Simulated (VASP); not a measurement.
# BeCd3O4 in VASP: further runs

The runs below take BeCd3O4 through single point, with PBE.

Program: VASP 6.6.1. These are calculated values, not measurements. Logs are shortened: lines on timing, memory, paths and dates and some standing lists are left out, and cuts for length are marked.

### Step 1. The cell of the first run

The typed cell holds 8 atoms: a = 4.776 Å, b = 4.779 Å, c = 4.777 Å, α = 90.00°, β = 90.00°, γ = 90.00°.

### Step 2. Single point, PBE

File INCAR:

```
SYSTEM = BeCd3O4
PREC     = Accurate       ! precision mode
ENCUT    = 700            ! plane-wave cutoff, eV
EDIFF    = 1E-6           ! SCF threshold, eV
ISMEAR   = 0              ! smearing method
SIGMA    = 0.2            ! smearing width, eV
LREAL    = .False.        ! projectors in reciprocal space
LASPH    = .True.         ! aspherical terms in the spheres
NELM     = 120            ! most SCF steps
ALGO     = Normal         ! electronic algorithm
ISIF     = 2              ! what is computed and relaxed
LWAVE    = .False.        ! write WAVECAR
LCHARG   = .True.         ! write CHGCAR
GGA      = PE             ! functional
LELF     = .True.         ! ELF
LVHAR    = .True.       
NBANDS   = 53             ! bands
GGA_COMPAT= .False.
```

File KPOINTS:

```
Automatic mesh
0
Gamma
  4 4 4
  0 0 0
```

File POSCAR:

```
BeCd3O4
1.0
    4.7764348373     -0.0001941177     -0.0001968325
   -0.0001822633      4.7786983985     -0.0000483615
   -0.0001920788     -0.0000553881      4.7774092623
Be Cd O
1 3 4
Direct
   -0.0000140021      0.0000061766      0.0000003152
   -0.0000089164      0.4999802631      0.4999913043
    0.5000044158      0.4999827508     -0.0000435664
    0.5000102522     -0.0000380522      0.4999836842
    0.7949770988      0.7949549941      0.2050399976
    0.7949736695      0.2050585691      0.7949752787
    0.2050167195      0.7949723652      0.7949847544
    0.2050407627      0.2050829332      0.2050682319
```

Potentials or basis: VASP PAW PBE potentials, release 64 (Be, Cd_sv_GW, O).

Command:

```console
cat potpaw_PBE.64/Be/POTCAR potpaw_PBE.64/Cd_sv_GW/POTCAR potpaw_PBE.64/O/POTCAR > POTCAR
mpirun -np 1 vasp_std > vasp.out
```

OUTCAR:

```text
SYSTEM = BeCd3O4
   PREC = Accurate
   ENCUT = 700
   EDIFF = 1E-6
   ISMEAR = 0
   LREAL = .False.
   LASPH = .True.
   NELM = 120
   ISIF = 2
   GGA = PE

 ion  position               nearest neighbor table
   1  1.000  0.000  0.000-   6 1.70   5 1.70   7 1.70   8 1.70
   2  1.000  0.500  0.500-   8 2.22   6 2.22   5 2.22   7 2.22
   3  0.500  0.500  1.000-   6 2.22   8 2.22   5 2.22   7 2.22
   4  0.500  1.000  0.500-   5 2.22   8 2.22   6 2.22   7 2.22
   5  0.795  0.795  0.205-   1 1.70   4 2.22   3 2.22   2 2.22
   6  0.795  0.205  0.795-   1 1.70   3 2.22   4 2.22   2 2.22
   7  0.205  0.795  0.795-   1 1.70   4 2.22   3 2.22   2 2.22
   8  0.205  0.205  0.205-   1 1.70   2 2.22   4 2.22   3 2.22

  LATTYP: Found a triclinic cell.
 ALAT       =     4.7764348453
 B/A-ratio  =     1.4146044194
 C/A-ratio  =     1.0002040060
 COS(alpha) =     0.0000421966
 COS(beta)  =     0.0000814143
 COS(gamma) =     0.7069671243

  Lattice vectors:

 A1 = (   4.7764348373,  -0.0001941177,  -0.0001968325)
 A2 = (   4.7766171006,  -4.7788925162,  -0.0001484710)
 A3 = (   0.0001920788,   0.0000553881,  -4.7774092623)

Analysis of symmetry for initial positions (statically):
=====================================================================
 Subroutine PRICEL returns:
 Original cell was already a primitive cell.

 Routine SETGRP: Setting up the symmetry group for a
 triclinic supercell.

 Subroutine GETGRP returns: Found  1 space group operations
 (whereof  1 operations were pure point group operations)
 out of a pool of  2 trial point group operations.

The static configuration has the point symmetry C_1 .

Analysis of symmetry for dynamics (positions and initial velocities):
=====================================================================
 Subroutine PRICEL returns:
 Original cell was already a primitive cell.

 Routine SETGRP: Setting up the symmetry group for a
 triclinic supercell.

 Subroutine GETGRP returns: Found  1 space group operations
 (whereof  1 operations were pure point group operations)
 out of a pool of  2 trial point group operations.

The dynamic configuration has the point symmetry C_1 .

 Subroutine INISYM returns: Found  1 space group operations
 (whereof  1 operations are pure point group operations),
 and found     1 'primitive' translations

----------------------------------------------------------------------------------------

                                     Primitive cell

  volume of cell :     109.0450

  direct lattice vectors                    reciprocal lattice vectors
     4.776434837 -0.000194118 -0.000196833     0.209361174  0.000007985  0.000008418
    -0.000182263  4.778698399 -0.000048362     0.000008505  0.209262004  0.000002426
    -0.000192079 -0.000055388  4.777409262     0.000008626  0.000002119  0.209318471

  length of vectors
     4.776434845  4.778698402  4.777409266     0.209361174  0.209262004  0.209318471

  position of ions in fractional coordinates (direct lattice)
     0.999985998  0.000006177  0.000000315
     0.999991084  0.499980263  0.499991304
     0.500004416  0.499982751  0.999956434
     0.500010252  0.999961948  0.499983684
     0.794977099  0.794954994  0.205039998
     0.794973670  0.205058569  0.794975279
     0.205016720  0.794972365  0.794984754
     0.205040763  0.205082933  0.205068232

  ion indices of the primitive-cell ions
   primitive index   ion index
                 1           1
                 2           2
                 3           3
                 4           4
                 5           5
                 6           6
                 7           7
                 8           8

----------------------------------------------------------------------------------------

 KPOINTS: Automatic mesh

Automatic generation of k-mesh.
 Grid dimensions read from file:
 generate k-points for:    4    4    4

 Generating k-lattice:

  Cartesian coordinates                     Fractional coordinates (reciprocal lattice)
     0.052340293  0.000001996  0.000002104     0.250000000 -0.000000000 -0.000000000
     0.000002126  0.052315501  0.000000607    -0.000000000  0.250000000 -0.000000000
     0.000002156  0.000000530  0.052329618     0.000000000  0.000000000  0.250000000

  Length of vectors
     0.052340293  0.052315501  0.052329618

  Shift w.r.t. Gamma in fractional coordinates (k-lattice)
     0.000000000  0.000000000  0.000000000

 Subroutine IBZKPT returns following result:
 ===========================================

 Found     36 irreducible k-points:

 Following reciprocal coordinates:
            Coordinates               Weight
  0.000000  0.000000  0.000000      1.000000
  0.250000 -0.000000 -0.000000      2.000000
  0.500000 -0.000000 -0.000000      1.000000
 -0.000000  0.250000 -0.000000      2.000000
  0.250000  0.250000 -0.000000      2.000000
  0.500000  0.250000 -0.000000      2.000000
[... 16 lines left out ...]
  0.000000 -0.250000  0.250000      2.000000
  0.250000 -0.250000  0.250000      2.000000
 [... further k-points ...]
   k-points           NKPTS =     36   k-points in BZ     NKDIM =     36   number of bands    NBANDS=     53
   number of dos      NEDOS =    301   number of ions     NIONS =      8
   total plane-waves  NPLWV =  74088
   dimension x,y,z NGX =    42 NGY =   42 NGZ =   42
   dimension x,y,z NGXF=    84 NGYF=   84 NGZF=   84
   ions per type =               1   3   4
   NGX,Y,Z   is equivalent  to a cutoff of  14.62, 14.61, 14.62 a.u.
   NGXF,Y,Z  is equivalent  to a cutoff of  29.24, 29.22, 29.23 a.u.
 SYSTEM =  BeCd3O4
   PREC   = accura    normal or accurate (medium, high low for compatibility)
   ISTART =      0    job   : 0-new  1-cont  2-samecut
   ICHARG =      2    charge: 1-file 2-atom 10-const
   ISPIN  =      1    spin polarized calculation?
   LNONCOLLINEAR =      F non collinear calculations
   LSORBIT =      F    spin-orbit coupling
   LASPH  =      T    aspherical Exc in radial PAW
   ENCUT  =  700.0 eV  51.45 Ry    7.17 a.u.  10.30 10.31 10.31*2*pi/ulx,y,z
   NELM   =    120;   NELMIN=  2; NELMDL= -5     # of ELM steps
   EDIFF  = 0.1E-05   stopping-criterion for ELM
   LREAL  =      F    real-space projection
   EDIFFG = 0.1E-04   stopping-criterion for IOM
   NSW    =      0    number of steps for IOM
   IBRION =     -1    ionic relax: 0-MD 1-quasi-New 2-CG
   NFREE  =      0    steps in history (QN), initial steepest desc. (CG)
   ISIF   =      2    stress and relaxation
   ISYM   =      2    0-nonsym 1-usesym 2-fastsym
   POTIM  = 0.5000    time-step for ionic-motion
   TEBEG  =    0.0;   TEEND  =   0.0 temperature during run
   PSTRESS=    0.0 pullay stress
   NELECT =      86.0000    total number of electrons
   NUPDOWN=      -1.0000    fix difference up-down
   EMIN   =  10.00;   EMAX   =-10.00  energy-range for DOS
   EFERMI =   0.00;   METHOD = LEGACY
   ISMEAR =     0;   SIGMA  =   0.20  broadening in eV -4-tet -1-fermi 0-gaus
   EFERMI_NEDOS =   21; number of points for ismear=-14 and -15
   IALGO  =     38    algorithm
   IMIX   =      4    mixing-type and parameters
     AMIX     =   0.40;   BMIX     =  1.00
     AMIX_MAG =   1.60;   BMIX_MAG =  1.00
  volume/ion in A,a.u.               =      13.63        91.98
  Fermi-wavevector in a.u.,A,eV,Ry     =   1.512536  2.858278 31.126928  2.287765
  Thomas-Fermi vector in A             =   2.622447
   LORBIT       =      0    0 simple, 1 ext, 2 COOP (PROOUT), +10 PAW based schemes
   GGA     = PE    functional components
   LHFCALC =     F    Hartree Fock is set to
   AEXX    =    0.0000 exact exchange contribution
   IVDW    =     0    specifies the selected vdW correction
   LEPSILON=     F    determine dielectric tensor
   LRPA    =     F    only Hartree local field effects (RPA)
 non-spin polarized calculation
 Gauss-broadening in eV      SIGMA  =   0.20
  energy-cutoff  :      700.00
  volume of cell :      109.05
 maximum number of plane-waves:      4632
 NGX is ok and might be reduce to    42

 number of electron      85.9999990 magnetization

 Free energy of the ion-electron system (eV)
  ---------------------------------------------------
  ext. energy  EPLUGINS =         0.00000000
  ---------------------------------------------------
  free energy    TOTEN  =       -36.86224423 eV

  energy without entropy =      -36.85550542  energy(sigma->0) =      -36.85887483

 E-fermi :   3.4221     XC(G=0): -10.6816

 val. band max:        3.3260850184   @ k =   0.0000   0.0000   0.0000
 cond. band min:       4.5389082392   @ k =  -0.0000   0.2500  -0.0000
 fundamental gap:      1.2128232208
 Fermi energy:         3.4220971359

 k-point     1 :       0.0000    0.0000    0.0000
  band No.  band energies     occupation
      1     -97.3248      2.00000
      2     -97.3240      2.00000
      3     -97.3232      2.00000
      4     -58.5170      2.00000
      5     -58.5163      2.00000
      6     -58.5154      2.00000
[... 45 lines left out ...]
     52      15.3310      0.00000
     53      15.3731      0.00000

 k-point     2 :       0.2500   -0.0000   -0.0000
  band No.  band energies     occupation
      1     -97.3248      2.00000
      2     -97.3241      2.00000
      3     -97.3232      2.00000
      4     -58.5170      2.00000
      5     -58.5163      2.00000
      6     -58.5154      2.00000
[... 45 lines left out ...]
     52      14.4511      0.00000
     53      14.6111      0.00000

 k-point     3 :       0.5000   -0.0000   -0.0000
  band No.  band energies     occupation
      1     -97.3247      2.00000
      2     -97.3241      2.00000
      3     -97.3232      2.00000
      4     -58.5169      2.00000
      5     -58.5163      2.00000
      6     -58.5154      2.00000
[... 45 lines left out ...]
     52      13.3092      0.00000
     53      14.3328      0.00000
[... 1065 lines left out ...]
 k-point    23 :       0.0000   -0.2500    0.2500
  band No.  band energies     occupation
      1     -97.3248      2.00000
      2     -97.3240      2.00000
      3     -97.3232      2.00000
      4     -58.5177      2.00000
      5     -58.5170      2.00000
      6     -58.5140      2.00000
[... 45 lines left out ...]
     52      14.1185      0.00000
     53      14.4254      0.00000

 k-point    24 :       0.2500   -0.2500    0.2500
  band No.  band energies     occupation
      1     -97.3247      2.00000
      2     -97.3241      2.00000
      3     -97.3233      2.00000
      4     -58.5199      2.00000
      5     -58.5148      2.00000
      6     -58.5139      2.00000
[... 45 lines left out ...]
     52      13.5795      0.00000
     53      14.3533      0.00000

 [... further k-points ...]

------------------------ aborting loop because EDIFF is reached ----------------------------------------

  FORCE on cell =-STRESS in cart. coord.  units (eV):
  Direction    XX          YY          ZZ          XY          YZ          ZX
  --------------------------------------------------------------------------------------
  -------------------------------------------------------------------------------------
  Total       -0.0644687     -0.0784689     -0.0706555      0.0006012      0.0010600      0.0004920
  in kB       -0.9472254     -1.1529284     -1.0381271      0.0088340      0.0155745      0.0072287
  external PRESSURE =      -1.0460936 kB  Pullay stress =       0.0000000 kB

 VOLUME and BASIS-vectors are now :
 -----------------------------------------------------------------------------
  energy-cutoff  :      700.00
  volume of cell :      109.05
      direct lattice vectors                 reciprocal lattice vectors
     4.776434837 -0.000194118 -0.000196833     0.209361174  0.000007985  0.000008418
    -0.000182263  4.778698399 -0.000048362     0.000008505  0.209262004  0.000002426
    -0.000192079 -0.000055388  4.777409262     0.000008626  0.000002119  0.209318471

 POSITION                                       TOTAL-FORCE (eV/Angst)
 -----------------------------------------------------------------------------------
      4.77637     -0.00016     -0.00020         0.000855      0.000332      0.000710
      4.77621      2.38903      2.38844         0.000347      0.000747      0.000257
      2.38796      2.38911      4.77708        -0.000633      0.000555      0.000435
      2.38799      4.77839      2.38848        -0.000615      0.000064      0.000251
      3.79697      3.79868      0.97937        -0.002389     -0.002249      0.002175
      3.79695      0.97971      3.79776        -0.002339      0.001707     -0.002551
      0.97895      3.79885      3.79789         0.002551     -0.002404     -0.002771
      0.97929      0.97998      0.97964         0.002224      0.001248      0.001494
 -----------------------------------------------------------------------------------
    total drift:                               -0.000254      0.000206     -0.000001

  FREE ENERGIE OF THE ION-ELECTRON SYSTEM (eV)
  ---------------------------------------------------
  free  energy   TOTEN  =       -36.8622442285 eV

  energy  without entropy=      -36.8555054216  energy(sigma->0) =      -36.85887483
```

Run time: 10 min. Hardware: 1 thread of AMD EPYC 7R43 (Zen 3), shared host; peak memory 0.4 GiB.

Results:

- Free energy: -36.8622 eV
- Pressure: -0.1 GPa
- Largest force: 0.004 eV/Å
- Band gap on the k mesh: 0.02 eV (least direct gap 0.58 eV)

Forces in eV/Å, atoms in the order of the input:
```
Be   0.001  0.000  0.001
Cd   0.000  0.001  0.000
Cd  -0.001  0.001  0.000
Cd  -0.001  0.000  0.000
O   -0.002 -0.002  0.002
O   -0.002  0.002 -0.003
O    0.003 -0.002 -0.003
O    0.002  0.001  0.001
```

Levels at points of the mesh, in eV from the valence-band top:
| k point | band 41 | band 42 | band 43 | band 44 | band 45 | band 46 |
| --- | --- | --- | --- | --- | --- | --- |
| (0.00, 0.00, 0.00) | -0.57 | -0.56 | -0.56 | 0.02 | 5.03 | 5.03 |
| (0.50, 0.00, 0.00) | -1.32 | -0.60 | -0.60 | 2.49 | 3.06 | 6.44 |
| (0.00, 0.50, 0.00) | -1.32 | -0.60 | -0.60 | 2.49 | 3.06 | 6.44 |
| (0.50, 0.50, 0.00) | -1.07 | -1.07 | 0.00 | 2.76 | 4.58 | 4.59 |
| (0.00, 0.00, 0.50) | -1.32 | -0.60 | -0.60 | 2.49 | 3.06 | 6.44 |
| (0.50, 0.00, 0.50) | -1.07 | -1.07 | 0.00 | 2.76 | 4.58 | 4.58 |
| (0.00, 0.50, 0.50) | -1.07 | -1.07 | 0.00 | 2.76 | 4.58 | 4.58 |
| (0.50, 0.50, 0.50) | -0.70 | -0.58 | -0.58 | 2.96 | 4.17 | 4.17 |

Caveat: the smearing spreads over this small gap; semilocal functionals underestimate gaps, and a narrow one can read as zero.

(Continued in part 2 of 2.)

The gap in the log of VASP goes by the Fermi energy; the results here count the filled bands.